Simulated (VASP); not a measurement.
# AlAs in VASP: a series of runs, part 2 of 2

VASP 6.6.1. The steps go on from the part before.

### 3 Single point, PBE+D3(BJ) (layers slid over each other)

File INCAR:

```
SYSTEM = AlAs
PREC = Accurate
ENCUT = 400
EDIFF = 1E-6
ISMEAR = 0
SIGMA = 0.05
LREAL = .False.
LASPH = .True.
NELM = 120
ALGO = Normal
ISIF = 2
LWAVE = .False.
LCHARG = .False.
LDIPOL = .True.
IDIPOL = 3
DIPOL = 0.5 0.5 0.368
GGA = PE
IVDW = 12
NBANDS = 16
GGA_COMPAT = .False.
NELMDL = -8
```

File KPOINTS:

```
regular mesh
0
Gamma
  9 9 1
  0 0 0
```

File POSCAR:

```
AlAs
1.0
    4.0381638309      0.0000000000      0.0000000000
   -2.0190819154      3.4971524622      0.0000000000
    0.0000000000      0.0000000000     18.4172773539
Al As
2 2
Direct
    0.3333333333      0.6666666667      0.2692384212
    0.2222222222      1.4444444444      0.4906956213
    0.6666666667      0.3333333333      0.2443357894
    0.5555555556      1.1111111111      0.4657929895
```

Potentials or basis: VASP PAW PBE potentials, release 64 (Al, As).

Launch:

```
cat potpaw_PBE.64/Al/POTCAR potpaw_PBE.64/As/POTCAR > POTCAR
mpirun -np 1 vasp_std > vasp.out
```

OUTCAR:

```text
SYSTEM = AlAs
   PREC = Accurate
   ENCUT = 400
   EDIFF = 1E-6
   ISMEAR = 0
   LREAL = .False.
   LASPH = .True.
   NELM = 120
   ISIF = 2
   GGA = PE
   IVDW = 12
   NELMDL = -8
 IVDW          = 12

 ion  position               nearest neighbor table
   1  0.333  0.667  0.269-   3 2.38   3 2.38   3 2.38
   2  0.222  0.444  0.491-   4 2.38   4 2.38   4 2.38
   3  0.667  0.333  0.244-   1 2.38   1 2.38   1 2.38
   4  0.556  0.111  0.466-   2 2.38   2 2.38   2 2.38

  LATTYP: Found a hexagonal cell.
 ALAT       =     4.0381638309
 C/A-ratio  =     4.5608048918

  Lattice vectors:

 A1 = (   4.0381638309,   0.0000000000,   0.0000000000)
 A2 = (  -2.0190819154,   3.4971524622,   0.0000000000)
 A3 = (   0.0000000000,   0.0000000000,  18.4172773539)

Analysis of symmetry for initial positions (statically):
=====================================================================
 Subroutine PRICEL returns:
 Original cell was already a primitive cell.

 Routine SETGRP: Setting up the symmetry group for a
 hexagonal supercell.

 Subroutine GETGRP returns: Found  2 space group operations
 (whereof  2 operations were pure point group operations)
 out of a pool of 24 trial point group operations.

The static configuration has the point symmetry C_1h.

Analysis of symmetry for dynamics (positions and initial velocities):
=====================================================================
 Subroutine PRICEL returns:
 Original cell was already a primitive cell.

 Routine SETGRP: Setting up the symmetry group for a
 hexagonal supercell.

 Subroutine GETGRP returns: Found  2 space group operations
 (whereof  2 operations were pure point group operations)
 out of a pool of 24 trial point group operations.

The dynamic configuration has the point symmetry C_1h.

 Subroutine INISYM returns: Found  2 space group operations
 (whereof  2 operations are pure point group operations),
 and found     1 'primitive' translations

----------------------------------------------------------------------------------------

                                     Primitive cell

  volume of cell :     260.0902

  direct lattice vectors                    reciprocal lattice vectors
     4.038163831  0.000000000  0.000000000     0.247637303  0.142973464  0.000000000
    -2.019081915  3.497152462  0.000000000     0.000000000  0.285946927  0.000000000
     0.000000000  0.000000000 18.417277354     0.000000000  0.000000000  0.054296842

  length of vectors
     4.038163831  4.038163831 18.417277354     0.285946927  0.285946927  0.054296842

  position of ions in fractional coordinates (direct lattice)
     0.333333333  0.666666667  0.269238421
     0.222222222  0.444444444  0.490695621
     0.666666667  0.333333333  0.244335789
     0.555555556  0.111111111  0.465792990

  ion indices of the primitive-cell ions
   primitive index   ion index
                 1           1
                 2           2
                 3           3
                 4           4

----------------------------------------------------------------------------------------

[... 30 lines left out ...]
  0.000000  0.222222  0.000000      2.000000
  0.333333  0.000000  0.000000      4.000000
[... 16 lines left out ...]
 -0.222222 -0.444444  0.000000      4.000000
  0.444444  0.333333  0.000000      4.000000
   k-points           NKPTS =     25   k-points in BZ     NKDIM =     25   number of bands    NBANDS=     16
   number of dos      NEDOS =    301   number of ions     NIONS =      4
   total plane-waves  NPLWV =  94080
   dimension x,y,z NGX =    28 NGY =   28 NGZ =  120
   dimension x,y,z NGXF=    56 NGYF=   56 NGZF=  240
   ions per type =               2   2
   NGX,Y,Z   is equivalent  to a cutoff of  11.53, 11.53, 10.83 a.u.
   NGXF,Y,Z  is equivalent  to a cutoff of  23.05, 23.05, 21.66 a.u.
 SYSTEM =  AlAs
   PREC   = accura    normal or accurate (medium, high low for compatibility)
   ISTART =      0    job   : 0-new  1-cont  2-samecut
   ICHARG =      2    charge: 1-file 2-atom 10-const
   ISPIN  =      1    spin polarized calculation?
   LNONCOLLINEAR =      F non collinear calculations
   LSORBIT =      F    spin-orbit coupling
   LASPH  =      T    aspherical Exc in radial PAW
   ENCUT  =  400.0 eV  29.40 Ry    5.42 a.u.   6.59  6.59 30.03*2*pi/ulx,y,z
   NELM   =    120;   NELMIN=  2; NELMDL= -8     # of ELM steps
   EDIFF  = 0.1E-05   stopping-criterion for ELM
   LREAL  =      F    real-space projection
   EDIFFG = 0.1E-04   stopping-criterion for IOM
   NSW    =      0    number of steps for IOM
   IBRION =     -1    ionic relax: 0-MD 1-quasi-New 2-CG
   NFREE  =      0    steps in history (QN), initial steepest desc. (CG)
   ISIF   =      2    stress and relaxation
   ISYM   =      2    0-nonsym 1-usesym 2-fastsym
   POTIM  = 0.5000    time-step for ionic-motion
   TEBEG  =    0.0;   TEEND  =   0.0 temperature during run
   PSTRESS=    0.0 pullay stress
   NELECT =      16.0000    total number of electrons
   NUPDOWN=      -1.0000    fix difference up-down
   EMIN   =  10.00;   EMAX   =-10.00  energy-range for DOS
   EFERMI =   0.00;   METHOD = LEGACY
   ISMEAR =     0;   SIGMA  =   0.05  broadening in eV -4-tet -1-fermi 0-gaus
   EFERMI_NEDOS =   21; number of points for ismear=-14 and -15
   IALGO  =     38    algorithm
   IMIX   =      4    mixing-type and parameters
     AMIX     =   0.40;   BMIX     =  1.00
     AMIX_MAG =   1.60;   BMIX_MAG =  1.00
  volume/ion in A,a.u.               =      65.02       438.79
  Fermi-wavevector in a.u.,A,eV,Ry     =   0.646259  1.221253  5.682489  0.417651
  Thomas-Fermi vector in A             =   1.714184
   LORBIT       =      0    0 simple, 1 ext, 2 COOP (PROOUT), +10 PAW based schemes
   GGA     = PE    functional components
   LHFCALC =     F    Hartree Fock is set to
   AEXX    =    0.0000 exact exchange contribution
   IVDW    =    12    specifies the selected vdW correction
   LEPSILON=     F    determine dielectric tensor
   LRPA    =     F    only Hartree local field effects (RPA)
 non-spin polarized calculation
 Gauss-broadening in eV      SIGMA  =   0.05
  energy-cutoff  :      400.00
  volume of cell :      260.09
 maximum number of plane-waves:      4789
   NGX = 13   NGY = 13   NGZ = 61

 number of electron      15.9999999 magnetization

 dipolmoment           0.000000      0.000000     -0.123904 electrons x Angstroem

 Free energy of the ion-electron system (eV)
  ---------------------------------------------------
  ext. energy  EPLUGINS =         0.00000000
  ---------------------------------------------------
  free energy    TOTEN  =       -16.72419819 eV

  energy without entropy =      -16.72419819  energy(sigma->0) =      -16.72419819

 E-fermi :  -1.3249     XC(G=0):  -4.0649

 val. band max:       -1.5497362458   @ k =   0.3333   0.3333   0.0000
 cond. band min:      -0.7430464251   @ k =   0.0000   0.0000   0.0000
 fundamental gap:      0.8066898207
 Fermi energy:        -1.3248839519

 k-point     1 :       0.0000    0.0000    0.0000
  band No.  band energies     occupation
      1     -13.4220      2.00000
      2     -12.5633      2.00000
      3      -4.9254      2.00000
      4      -3.4520      2.00000
      5      -3.0652      2.00000
      6      -3.0652      2.00000
[... 433 lines left out ...]
      3      -7.4459      2.00000
      4      -6.5950      2.00000
      5      -5.3728      2.00000
      6      -4.5272      2.00000
[... 8 lines left out ...]
     15       4.3798      0.00000
     16       4.7910      0.00000

 [... further k-points ...]

------------------------ aborting loop because EDIFF is reached ----------------------------------------

 vacuum level on the upper side and lower side of the slab       (xc-potential included)        -0.782         0.750

 Edisp (eV)   -0.72940

 E8    (eV) :    -0.3282

  FORCE on cell =-STRESS in cart. coord.  units (eV):
  Direction    XX          YY          ZZ          XY          YZ          ZX
  --------------------------------------------------------------------------------------
  -------------------------------------------------------------------------------------
  Total      -0.01937    -0.02707     0.01886    -0.00000    -0.53423    -0.00000
  in kB      -0.11934    -0.16673     0.11620    -0.00000    -3.29088    -0.00000
  external pressure =       -0.06 kB  Pullay stress =        0.00 kB

 VOLUME and BASIS-vectors are now :
 -----------------------------------------------------------------------------
  energy-cutoff  :      400.00
  volume of cell :      260.09
      direct lattice vectors                 reciprocal lattice vectors
     4.038163831  0.000000000  0.000000000     0.247637303  0.142973464  0.000000000
    -2.019081915  3.497152462  0.000000000     0.000000000  0.285946927  0.000000000
     0.000000000  0.000000000 18.417277354     0.000000000  0.000000000  0.054296842

 POSITION                                       TOTAL-FORCE (eV/Angst)
 -----------------------------------------------------------------------------------
     -0.00000      2.33143      4.95864         0.000000      0.002459      0.081526
      0.00000      1.55429      9.03728         0.000000      0.054134      0.057565
      2.01908      1.16572      4.50000         0.000000      0.134968     -0.074754
      2.01908      0.38857      8.57864        -0.000000     -0.191562     -0.064336
 -----------------------------------------------------------------------------------
    total drift:                               -0.000000     -0.000007      0.000116

  FREE ENERGIE OF THE ION-ELECTRON SYSTEM (eV)
  ---------------------------------------------------
  free  energy   TOTEN  =       -17.4535972181 eV

  energy  without entropy=      -17.4535972181  energy(sigma->0) =      -17.45359722

 vacuum level on the upper side and lower side of the slab         2.340         3.933
```

OSZICAR:

```text
N       E                     dE             d eps       ncg     rms          rms(c)
DAV:   1     0.619308452240E+02    0.61931E+02   -0.41381E+03   800   0.566E+02
DAV:   2    -0.104380093187E+02   -0.72369E+02   -0.65561E+02  1128   0.111E+02
DAV:   3    -0.174146195944E+02   -0.69766E+01   -0.68938E+01  1088   0.374E+01
[... 17 lines left out ...]
DAV:  21    -0.167241780999E+02   -0.22594E-04   -0.13643E-06   952   0.370E-03    0.121E-03
DAV:  22    -0.167241944964E+02   -0.16396E-04   -0.72014E-07   960   0.258E-03    0.666E-04
DAV:  23    -0.167241966359E+02   -0.21395E-05   -0.88675E-08   752   0.970E-04    0.340E-04
DAV:  24    -0.167241980343E+02   -0.13984E-05   -0.10226E-07   808   0.873E-04    0.146E-04
DAV:  25    -0.167241981854E+02   -0.15107E-06   -0.20533E-08   896   0.412E-04
   1 F= -.17453597E+02 E0= -.17453597E+02  d E =-.114821E-11
```

It took 1.9 min on 1 thread of Intel Xeon (Emerald Rapids), shared host; peak memory 0.32 GiB.

What came out:

```yaml
Free_energy: -17.4536 eV
Largest_force: 0.202 eV/Å
Band_gap_on_the_k_mesh: 0.81 eV (least direct gap 0.91 eV)
Dispersion_energy_per_atom: -0.182 eV
```

Forces on the atoms (eV/Å):
```
Al   0.000  0.002  0.082
Al   0.000  0.054  0.058
As   0.000  0.135 -0.075
As   0.000 -0.192 -0.064
```

Levels at points of the mesh, in eV from the valence-band top:
| k point | band 6 | band 7 | band 8 | band 9 | band 10 | band 11 |
| --- | --- | --- | --- | --- | --- | --- |
| (0.00, 0.00, 0.00) | -1.52 | -0.68 | -0.67 | 0.81 | 1.82 | 2.83 |

Caveat: the cell differs from its parent crystal (layers slid over each other).

### 4 Single point, PBE+D3(BJ) (layers slid over each other)

File INCAR:

```
PREC = Accurate
ENCUT = 400
EDIFF = 1E-6
ISMEAR = 0
SIGMA = 0.05
LREAL = F
LASPH = T
NELM = 120
ALGO = Normal
ISIF = 2
LWAVE = F
LCHARG = F
LDIPOL = T
IDIPOL = 3
DIPOL = 0.5 0.5 0.368
GGA = PE
IVDW = 12
NBANDS = 16
GGA_COMPAT = F
NELMDL = -8
```

File KPOINTS:

```
regular mesh
0
Gamma
  9 9 1
```

File POSCAR:

```
AlAs
1.0
    4.0381638309      0.0000000000      0.0000000000
   -2.0190819154      3.4971524622      0.0000000000
    0.0000000000      0.0000000000     18.4172773539
Al As
2 2
Direct
    0.3333333333      0.6666666667      0.2692384212
    0.4444444444      1.8888888889      0.4906956213
    0.6666666667      0.3333333333      0.2443357894
    0.7777777778      1.5555555556      0.4657929895
```

Launch:

```
cat potpaw_PBE.64/Al/POTCAR potpaw_PBE.64/As/POTCAR > POTCAR
mpirun -np 1 vasp_std > vasp.out
```

Wall time 4.1 min (1 thread of Intel Xeon 8481C, shared host); peak memory 0.31 GiB.

The run converged. Its results:

| Quantity | Value |
| --- | --- |
| Free energy | -17.4429 eV |
| Largest force | 0.156 eV/Å |
| Band gap on the k mesh | 0.86 eV (least direct gap 0.96 eV) |
| Dispersion energy per atom | -0.182 eV |

Forces in eV/Å, atoms in the order of the input:
```
Al   0.000  0.034  0.053
Al   0.000 -0.020  0.054
As   0.000 -0.138 -0.073
As   0.000  0.123 -0.034
```

Levels at points of the mesh, in eV from the valence-band top:
```csv
k point,band 5,band 6,band 7,band 8,band 9,band 10,band 11,band 12
"(0.00, 0.00, 0.00)",-1.45,-1.44,-0.69,-0.69,0.86,1.82,2.90,3.85
```

Caveat: the cell differs from its parent crystal (layers slid over each other).

### 5 Overview

```tsv
cell	gap on the mesh (eV)	largest force (eV/Å)
as given, atomic positions A	1.13	0.16
as given, atomic positions B	0.81	0.20
as given, atomic positions C	0.86	0.16
```

Alike in all rows: task single point; level PBE+D3(BJ); potentials or basis VASP PAW PBE potentials, release 64 (Al, As); no spin polarisation; k mesh 9 × 9 × 1; cutoff (eV) 400; smearing gaussian 0.05 eV.

Absolute energies hang on the potentials; compare differences alone.
